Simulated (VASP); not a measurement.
Write the native input for VASP 6.6.1 that does the following.

```yaml
Task: single point
Functional: LDA
Potentials_or_basis: VASP PAW LDA potentials, release 64 (Sr_sv, C)
Cutoff: 520 eV
k_mesh: 12 × 12 × 12
Occupations: fermi-dirac, width 0.05 eV
Spin: no spin polarisation
Dipole_correction: no
Further_INCAR_settings: ALGO = Normal; EDIFF = 1e-07; NBANDS = 16
```

The structure of SrC2 lies in POSCAR:

```
SrC2
1.0
   -1.9277225513      1.9277225513      3.2746416983
    1.9277225513     -1.9277225513      3.2746416983
    1.9277225513      1.9277225513     -3.2746416983
Sr C
1 2
Direct
    0.0000000000      0.0000000000      0.0000000000
    0.4047611118      0.4047611118      0.0000000000
    0.5952388882      0.5952388882      0.0000000000
```

One way to write it, as run:

INCAR

```
PREC     = Accurate       # precision mode
ENCUT    = 520            # plane-wave cutoff, eV
EDIFF    = 1E-7           # SCF threshold, eV
ISMEAR   = -1             # smearing method
SIGMA    = 0.05           # smearing width, eV
LREAL    = False          # projectors in reciprocal space
LASPH    = True           # aspherical terms in the spheres
NELM     = 100            # most SCF steps
ALGO     = Normal         # electronic algorithm
ISIF     = 2              # what is computed and relaxed
LWAVE    = False          # write WAVECAR
LCHARG   = False          # write CHGCAR
NBANDS   = 16             # bands
```

KPOINTS

```
Automatic mesh
0
Gamma
  12 12 12
```

Potentials or basis: VASP PAW LDA potentials, release 64 (Sr_sv, C).

Run with:

```sh
$ cat potpaw_LDA.64/Sr_sv/POTCAR potpaw_LDA.64/C/POTCAR > POTCAR
$ mpirun -np 1 vasp_std > vasp.out
```

Results of the run:

The pressure is 6.8 GPa. The largest force is 0.096 eV/Å. The band gap on the k mesh is 0.90 eV (least direct gap 1.90 eV).

Caveat: the cell stands under pressure.

Wall time 57 s on 1 thread of Intel(R) Xeon(R) Platinum 8488C (Sapphire Rapids) (shared host), peak memory 0.25 GiB.
